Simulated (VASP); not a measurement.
Here is a VASP 6.6.1 calculation.

File INCAR:

```
SYSTEM = MgSe
PREC = Accurate ; ENCUT = 600
EDIFF = 1E-6 ; ISMEAR = 0
SIGMA = 0.01 ; LREAL = .FALSE.
LASPH = .TRUE. ; NELM = 120
ALGO = Normal ; ISIF = 2
LWAVE = .FALSE. ; LCHARG = .FALSE.
GGA = PS ; NBANDS = 16
GGA_COMPAT = .FALSE.
```

Contents of KPOINTS:

```
regular mesh
0
G
  6 6 4
  0 0 0
```

File POSCAR:

```
MgSe
1.0
    4.2194985560      0.0000000000      0.0000000000
   -2.1097492780      3.6541929407      0.0000000000
    0.0000000000      0.0000000000      6.8186262895
Mg Se
2 2
Direct
    0.6666666667      0.3333333333      0.4981903261
    0.3333333333      0.6666666667      0.9981903261
    0.6666666667      0.3333333333      0.8768096739
    0.3333333333      0.6666666667      0.3768096739
```

Potentials or basis: VASP PAW PBE potentials, release 64 (Mg, Se).

The run is started by

```bash
$ cat potpaw_PBE.64/Mg/POTCAR potpaw_PBE.64/Se/POTCAR > POTCAR
$ mpirun -np 1 vasp_std > vasp.out
```

Task: Predict the pressure.

Result: -0.2 GPa.

Task: What does it give for the band gap on the k mesh?

Result: 2.52 eV.

Stress tensor (GPa, compression positive):
```
-0.15  0.00  0.00
 0.00 -0.15  0.00
 0.00  0.00 -0.35
```

Caveat: the cell differs from its parent crystal (z stretched by +0.5 %, x and y held); the PAW data sets were made with another functional, which shifts forces and pressure a little.

Run time: the PBEsol single point behind this (4 atoms in its input) took 19 s on one MPI rank of Intel Xeon 6975P-C (Granite Rapids). The host was shared, so the time is rough.
